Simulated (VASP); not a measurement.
Here is a VASP 6.6.1 calculation.

INCAR

```
SYSTEM = Si12CO
PREC = Accurate ; ENCUT = 520
EDIFF = 1E-6 ; ISMEAR = 0
SIGMA = 0.05 ; LREAL = .False.
LASPH = .True. ; NELM = 120
ALGO = Normal ; ISIF = 2
LWAVE = .False. ; LCHARG = .False.
LDIPOL = .True. ; IDIPOL = 3
DIPOL = 0.5 0.5 0.295 ; GGA = PE
NBANDS = 42 ; GGA_COMPAT = .False.
NELMDL = -8
```

Contents of KPOINTS:

```
Automatic mesh
0
Gamma
  4 5 1
  0 0 0
```

Contents of POSCAR:

```
Si12CO
1.0
    7.7350711403      0.0000000000      0.0000000000
    0.0000000000      5.4695212563      0.0000000000
    0.0000000000      0.0000000000     21.7238421161
Si C O
12 1 1
Direct
    0.2500000000      0.0000000000      0.1841294914
    0.7500000000      0.0000000000      0.1841294914
    0.0000000000      0.2500000000      0.1841294914
    0.5000000000      0.2500000000      0.1841294914
    0.0000000000      0.5024402206      0.2710384099
    0.5000000000      0.5024402206      0.2710384099
    0.2500000000      0.7475597794      0.2710384099
    0.7500000000      0.7475597794      0.2710384099
    0.2500000000      0.0098635024      0.3555467801
    0.7500000000      0.0098635024      0.3555467801
    0.0000000000      0.2401364976      0.3555467801
    0.5000000000      0.2401364976      0.3555467801
    0.0000000000      0.0098635024      0.4222937207
   -0.0097295520     -0.1394702272      0.4600514922
```

Potentials or basis: VASP PAW PBE potentials, release 64 (Si, C, O).

Launch:

```console
$ cat potpaw_PBE.64/Si/POTCAR potpaw_PBE.64/C/POTCAR potpaw_PBE.64/O/POTCAR > POTCAR
$ mpirun -np 1 vasp_std > vasp.out
```

(1) Estimate the band gap on the k mesh.

(2) What does it give for the largest force?

Results:

(1) zero (bands 29 and 30 overlap by 0.22 eV).

(2) 2.447 eV/Å.

Cost: the PBE single point behind this (14 atoms in its input) took 22 min (wall time) on one MPI rank of virtual AMD Turin. The host was shared with other jobs, which can slow a run.
